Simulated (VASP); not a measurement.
**BeSn2S3: single point with PBE**

BeSn2S3:

```xyz
6
Lattice="6.3948 0.0000 0.0000 -3.1974 5.5380 0.0000 0.0000 0.0000 3.4948" Properties=species:S:1:pos:R:3 pbc="T T T"
Be    0.0000    0.0000    0.0000
Sn    0.0000    3.6920    0.0000
Sn    3.1974    1.8460    0.0000
S     1.7957    0.0000    1.7474
S    -0.8979    1.5552    1.7474
S     2.2995    3.9829    1.7474
```

The cell was generated, and may not be a known phase.

```
Program                : VASP 6.6.1
Task                   : single point
Functional             : PBE
Potentials or basis    : VASP PAW PBE potentials, release 64 (Be, Sn_d, S)
Cutoff                 : 600 eV
k mesh                 : 3 × 3 × 3
Occupations            : gaussian, width 0.15 eV
Spin                   : no spin polarisation
Dipole correction      : no
Further INCAR settings : ALGO = Normal; EDIFF = 1e-06; NBANDS = 33
```

```json
{
 "Pressure": "-0.1 GPa",
 "Largest force": "0.003 eV/Å",
 "Band gap on the k mesh": "zero (bands 24 and 25 overlap by 1.13 eV)"
}
```

Forces in eV/Å, atoms in the order of the input:
```
Be   0.000  0.000  0.000
Sn   0.000  0.000  0.000
Sn   0.000  0.000  0.000
S   -0.003  0.000  0.000
S    0.002 -0.003  0.000
S    0.002  0.003  0.000
```

Stress tensor (GPa, compression positive):
```
-0.06  0.00  0.00
 0.00 -0.06  0.00
 0.00  0.00 -0.31
```

Levels at points of the mesh, in eV from the Fermi level:
```tsv
k point	band 21	band 22	band 23	band 24	band 25	band 26	band 27	band 28
(0.00, 0.00, 0.00)	-1.74	-1.26	-1.26	1.13	2.35	2.35	3.06	3.06
```

Run time: 28 s on 1 thread of Intel(R) Xeon(R) Processor (Emerald Rapids), on a shared host, peak memory 0.27 GiB.

Caveat: the k points lie up to 0.60 Å⁻¹ apart, too coarse for converged energies and pressures of a metal; spin-orbit coupling is left out, which moves the levels of the heavy elements.
